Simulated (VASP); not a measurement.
# CdTe in VASP: settings compared

The runs below take CdTe through single point, with LDA, PBE, r2SCAN, PBEsol.

All numbers are computed with VASP 6.6.1; they aren't measurements. Logs are shortened: lines on timing, memory, paths and dates and some standing lists are left out, and cuts for length are marked.

**1. The cell of the first run**

The cell holds a slab with vacuum, 2 atoms: a = 4.694 Å, b = 4.694 Å, c = 24.600 Å, α = 90.00°, β = 90.00°, γ = 120.00°.

**2. Single point, LDA**

The input, INCAR:

```
SYSTEM = CdTe
PREC = Accurate
ENCUT = 400
EDIFF = 1E-6
ISMEAR = 0
SIGMA = 0.01
LREAL = .FALSE.
LASPH = .TRUE.
NELM = 120
ALGO = Normal
ISIF = 2
LWAVE = .FALSE.
LCHARG = .FALSE.
LDIPOL = .TRUE.
IDIPOL = 3
DIPOL = 0.5 0.5 0.333
GGA = CA
NBANDS = 16
GGA_COMPAT = .FALSE.
NELMDL = -8
```

The input, KPOINTS:

```
regular mesh
0
G
  6 6 1
  0 0 0
```

The input, POSCAR:

```
CdTe
1.0
    4.6936159729      0.0000000000      0.0000000000
   -2.3468079864      4.0647906681      0.0000000000
    0.0000000000      0.0000000000     24.6000000000
Cd Te
1 1
Direct
    0.3333333333      0.6666666667      0.3250793612
    0.6666666667      0.3333333333      0.3415873055
```

Potentials or basis: VASP PAW LDA potentials, release 64 (Cd, Te).

Started as:

```
$ cat potpaw_LDA.64/Cd/POTCAR potpaw_LDA.64/Te/POTCAR > POTCAR
$ mpirun -np 1 vasp_std > vasp.out
```

OUTCAR:

```text
SYSTEM = CdTe
   PREC = Accurate
   ENCUT = 400
   EDIFF = 1E-6
   ISMEAR = 0
   LREAL = .FALSE.
   LASPH = .TRUE.
   NELM = 120
   ISIF = 2
   GGA = CA
   NELMDL = -8

 ion  position               nearest neighbor table
   1  0.333  0.667  0.325-   2 2.74   2 2.74   2 2.74
   2  0.667  0.333  0.342-   1 2.74   1 2.74   1 2.74

  LATTYP: Found a hexagonal cell.
 ALAT       =     4.6936159729
 C/A-ratio  =     5.2411616421

  Lattice vectors:

 A1 = (   4.6936159729,   0.0000000000,   0.0000000000)
 A2 = (  -2.3468079864,   4.0647906681,   0.0000000000)
 A3 = (   0.0000000000,   0.0000000000,  24.6000000000)

Analysis of symmetry for initial positions (statically):
=====================================================================
 Subroutine PRICEL returns:
 Original cell was already a primitive cell.

 Routine SETGRP: Setting up the symmetry group for a
 hexagonal supercell.

 Subroutine GETGRP returns: Found  6 space group operations
 (whereof  6 operations were pure point group operations)
 out of a pool of 24 trial point group operations.

The static configuration has the point symmetry C_3v.

Analysis of symmetry for dynamics (positions and initial velocities):
=====================================================================
 Subroutine PRICEL returns:
 Original cell was already a primitive cell.

 Routine SETGRP: Setting up the symmetry group for a
 hexagonal supercell.

 Subroutine GETGRP returns: Found  6 space group operations
 (whereof  6 operations were pure point group operations)
 out of a pool of 24 trial point group operations.

The dynamic configuration has the point symmetry C_3v.

 Subroutine INISYM returns: Found  6 space group operations
 (whereof  6 operations are pure point group operations),
 and found     1 'primitive' translations

----------------------------------------------------------------------------------------

                                     Primitive cell

  volume of cell :     469.3327

  direct lattice vectors                    reciprocal lattice vectors
     4.693615973  0.000000000  0.000000000     0.213055351  0.123007564  0.000000000
    -2.346807986  4.064790668  0.000000000     0.000000000  0.246015129  0.000000000
     0.000000000  0.000000000 24.600000000     0.000000000  0.000000000  0.040650407

  length of vectors
     4.693615973  4.693615973 24.600000000     0.246015129  0.246015129  0.040650407

  position of ions in fractional coordinates (direct lattice)
     0.333333333  0.666666667  0.325079361
     0.666666667  0.333333333  0.341587305

  ion indices of the primitive-cell ions
   primitive index   ion index
                 1           1
                 2           2

----------------------------------------------------------------------------------------

 KPOINTS: regular mesh

Automatic generation of k-mesh.
 Grid dimensions read from file:
 generate k-points for:    6    6    1

 Generating k-lattice:

  Cartesian coordinates                     Fractional coordinates (reciprocal lattice)
     0.035509225  0.020501261  0.000000000     0.166666667  0.000000000  0.000000000
     0.000000000  0.041002521  0.000000000     0.000000000  0.166666667  0.000000000
     0.000000000  0.000000000  0.040650407     0.000000000  0.000000000  1.000000000

  Length of vectors
     0.041002521  0.041002521  0.040650407

  Shift w.r.t. Gamma in fractional coordinates (k-lattice)
     0.000000000  0.000000000  0.000000000

 Subroutine IBZKPT returns following result:
 ===========================================

 Found      7 irreducible k-points:

 Following reciprocal coordinates:
            Coordinates               Weight
  0.000000  0.000000  0.000000      1.000000
  0.166667  0.000000  0.000000      6.000000
  0.333333  0.000000  0.000000      6.000000
  0.500000  0.000000  0.000000      3.000000
  0.166667  0.166667  0.000000      6.000000
  0.333333  0.166667  0.000000     12.000000
  0.333333  0.333333  0.000000      2.000000
   k-points           NKPTS =      7   k-points in BZ     NKDIM =      7   number of bands    NBANDS=     16
   number of dos      NEDOS =    301   number of ions     NIONS =      2
   total plane-waves  NPLWV = 163840
   dimension x,y,z NGX =    32 NGY =   32 NGZ =  160
   dimension x,y,z NGXF=    64 NGYF=   64 NGZF=  320
   ions per type =               1   1
   NGX,Y,Z   is equivalent  to a cutoff of  11.33, 11.33, 10.81 a.u.
   NGXF,Y,Z  is equivalent  to a cutoff of  22.67, 22.67, 21.63 a.u.
 SYSTEM =  CdTe
   PREC   = accura    normal or accurate (medium, high low for compatibility)
   ISTART =      0    job   : 0-new  1-cont  2-samecut
   ICHARG =      2    charge: 1-file 2-atom 10-const
   ISPIN  =      1    spin polarized calculation?
   LNONCOLLINEAR =      F non collinear calculations
   LSORBIT =      F    spin-orbit coupling
   LASPH  =      T    aspherical Exc in radial PAW
   ENCUT  =  400.0 eV  29.40 Ry    5.42 a.u.   7.65  7.65 40.12*2*pi/ulx,y,z
   NELM   =    120;   NELMIN=  2; NELMDL= -8     # of ELM steps
   EDIFF  = 0.1E-05   stopping-criterion for ELM
   LREAL  =      F    real-space projection
   EDIFFG = 0.1E-04   stopping-criterion for IOM
   NSW    =      0    number of steps for IOM
   IBRION =     -1    ionic relax: 0-MD 1-quasi-New 2-CG
   NFREE  =      0    steps in history (QN), initial steepest desc. (CG)
   ISIF   =      2    stress and relaxation
   ISYM   =      2    0-nonsym 1-usesym 2-fastsym
   POTIM  = 0.5000    time-step for ionic-motion
   TEBEG  =    0.0;   TEEND  =   0.0 temperature during run
   PSTRESS=    0.0 pullay stress
   NELECT =      18.0000    total number of electrons
   NUPDOWN=      -1.0000    fix difference up-down
   EMIN   =  10.00;   EMAX   =-10.00  energy-range for DOS
   EFERMI =   0.00;   METHOD = LEGACY
   ISMEAR =     0;   SIGMA  =   0.01  broadening in eV -4-tet -1-fermi 0-gaus
   EFERMI_NEDOS =   21; number of points for ismear=-14 and -15
   IALGO  =     38    algorithm
   IMIX   =      4    mixing-type and parameters
     AMIX     =   0.40;   BMIX     =  1.00
     AMIX_MAG =   1.60;   BMIX_MAG =  1.00
  volume/ion in A,a.u.               =     234.67      1583.61
  Fermi-wavevector in a.u.,A,eV,Ry     =   0.552084  1.043288  4.147016  0.304797
  Thomas-Fermi vector in A             =   1.584370
   LORBIT       =      0    0 simple, 1 ext, 2 COOP (PROOUT), +10 PAW based schemes
   GGA     = CA    functional components
   LHFCALC =     F    Hartree Fock is set to
   AEXX    =    0.0000 exact exchange contribution
   IVDW    =     0    specifies the selected vdW correction
   LEPSILON=     F    determine dielectric tensor
   LRPA    =     F    only Hartree local field effects (RPA)
 non-spin polarized calculation
 Gauss-broadening in eV      SIGMA  =   0.01
  energy-cutoff  :      400.00
  volume of cell :      469.33
 maximum number of plane-waves:      8551
 NGX is ok and might be reduce to    32
   NGX = 15   NGY = 15   NGZ = 81

 dipolmoment           0.000000      0.000000     -0.000001 electrons x Angstroem

 number of electron      18.0000003 magnetization

 dipolmoment           0.000000      0.000000      0.055152 electrons x Angstroem

 Free energy of the ion-electron system (eV)
  ---------------------------------------------------
  ext. energy  EPLUGINS =         0.00000000
  ---------------------------------------------------
  free energy    TOTEN  =        -5.26083227 eV

  energy without entropy =       -5.26083227  energy(sigma->0) =       -5.26083227

 E-fermi :  -4.6138     XC(G=0):  -1.7643

 val. band max:       -4.6979024830   @ k =   0.0000   0.0000   0.0000
 cond. band min:      -3.6597631820   @ k =   0.0000   0.0000   0.0000
 fundamental gap:      1.0381393010
 Fermi energy:        -4.6138409923

 k-point     1 :       0.0000    0.0000    0.0000
  band No.  band energies     occupation
      1     -15.1132      2.00000
      2     -12.7192      2.00000
      3     -12.7192      2.00000
      4     -12.4133      2.00000
      5     -12.4133      2.00000
      6     -12.2062      2.00000
[... 8 lines left out ...]
     15       0.9899      0.00000
     16       1.5004      0.00000

 k-point     2 :       0.1667    0.0000    0.0000
  band No.  band energies     occupation
      1     -15.0378      2.00000
      2     -12.6857      2.00000
      3     -12.6831      2.00000
      4     -12.4262      2.00000
      5     -12.4145      2.00000
      6     -12.1754      2.00000
[... 8 lines left out ...]
     15       1.3306      0.00000
     16       1.6033      0.00000

 k-point     3 :       0.3333    0.0000    0.0000
  band No.  band energies     occupation
      1     -14.8876      2.00000
      2     -12.6169      2.00000
      3     -12.5839      2.00000
      4     -12.4482      2.00000
      5     -12.4160      2.00000
      6     -12.0809      2.00000
[... 8 lines left out ...]
     15       2.2446      0.00000
     16       2.7993      0.00000

 k-point     4 :       0.5000    0.0000    0.0000
  band No.  band energies     occupation
      1     -14.8142      2.00000
      2     -12.5818      2.00000
      3     -12.5275      2.00000
      4     -12.4545      2.00000
      5     -12.4161      2.00000
      6     -11.9944      2.00000
[... 8 lines left out ...]
     15       3.1455      0.00000
     16       3.2520      0.00000

 k-point     5 :       0.1667    0.1667    0.0000
  band No.  band energies     occupation
      1     -14.9249      2.00000
      2     -12.6462      2.00000
      3     -12.6028      2.00000
      4     -12.4424      2.00000
      5     -12.4172      2.00000
      6     -12.1085      2.00000
[... 8 lines left out ...]
     15       1.9751      0.00000
     16       2.5052      0.00000

 k-point     6 :       0.3333    0.1667    0.0000
  band No.  band energies     occupation
      1     -14.8143      2.00000
      2     -12.5888      2.00000
      3     -12.5328      2.00000
      4     -12.4542      2.00000
      5     -12.4216      2.00000
      6     -11.9814      2.00000
[... 8 lines left out ...]
     15       2.7340      0.00000
     16       2.9802      0.00000

 k-point     7 :       0.3333    0.3333    0.0000
  band No.  band energies     occupation
      1     -14.7783      2.00000
      2     -12.5613      2.00000
      3     -12.5304      2.00000
      4     -12.4533      2.00000
      5     -12.4316      2.00000
      6     -11.9033      2.00000
[... 8 lines left out ...]
     15       2.7873      0.00000
     16       3.2879      0.00000

------------------------ aborting loop because EDIFF is reached ----------------------------------------

 vacuum level on the upper side and lower side of the slab       (xc-potential included)         0.246        -0.263

  FORCE on cell =-STRESS in cart. coord.  units (eV):
  Direction    XX          YY          ZZ          XY          YZ          ZX
  --------------------------------------------------------------------------------------
  -------------------------------------------------------------------------------------
  Total       -1.4151191     -1.4151191     -0.1572671     -0.0000000      0.0000000     -0.0000000
  in kB       -4.8308409     -4.8308409     -0.5368681     -0.0000000      0.0000000     -0.0000000
  external PRESSURE =      -3.3995167 kB  Pullay stress =       0.0000000 kB

 VOLUME and BASIS-vectors are now :
 -----------------------------------------------------------------------------
  energy-cutoff  :      400.00
  volume of cell :      469.33
      direct lattice vectors                 reciprocal lattice vectors
     4.693615973  0.000000000  0.000000000     0.213055351  0.123007564  0.000000000
    -2.346807986  4.064790668  0.000000000     0.000000000  0.246015129  0.000000000
     0.000000000  0.000000000 24.600000000     0.000000000  0.000000000  0.040650407

 POSITION                                       TOTAL-FORCE (eV/Angst)
 -----------------------------------------------------------------------------------
     -0.00000      2.70986      7.99695        -0.000000      0.000000      0.060735
      2.34681      1.35493      8.40305         0.000000     -0.000000     -0.060735
 -----------------------------------------------------------------------------------
    total drift:                               -0.000000     -0.000000      0.000117

  FREE ENERGIE OF THE ION-ELECTRON SYSTEM (eV)
  ---------------------------------------------------
  free  energy   TOTEN  =        -5.2608322703 eV

  energy  without entropy=       -5.2608322703  energy(sigma->0) =       -5.26083227

 vacuum level on the upper side and lower side of the slab         1.341         0.819
```

Wall time 49 s (1 thread of Intel Xeon (Emerald Rapids), shared host); peak memory 0.32 GiB.

Results:

- Free energy: -5.2608 eV
- Largest force: 0.061 eV/Å
- Band gap on the k mesh: 1.04 eV

Forces in eV/Å, atoms in the order of the input:
```
Cd   0.000  0.000  0.061
Te   0.000  0.000 -0.061
```

Levels at points of the mesh, in eV from the valence-band top:
| k point | band 5 | band 6 | band 7 | band 8 | band 9 | band 10 | band 11 | band 12 | band 13 | band 14 |
| --- | --- | --- | --- | --- | --- | --- | --- | --- | --- | --- |
| (0.00, 0.00, 0.00) | -7.72 | -7.51 | -1.19 | 0.00 | 0.00 | 1.04 | 4.48 | 5.31 | 5.31 | 5.54 |
| (0.50, 0.00, 0.00) | -7.72 | -7.30 | -3.74 | -1.13 | -0.20 | 2.56 | 3.56 | 6.55 | 6.96 | 7.42 |

Caveat: spin-orbit coupling is left out, which moves the levels of the heavy elements.

(Continued in part 2 of 2.)
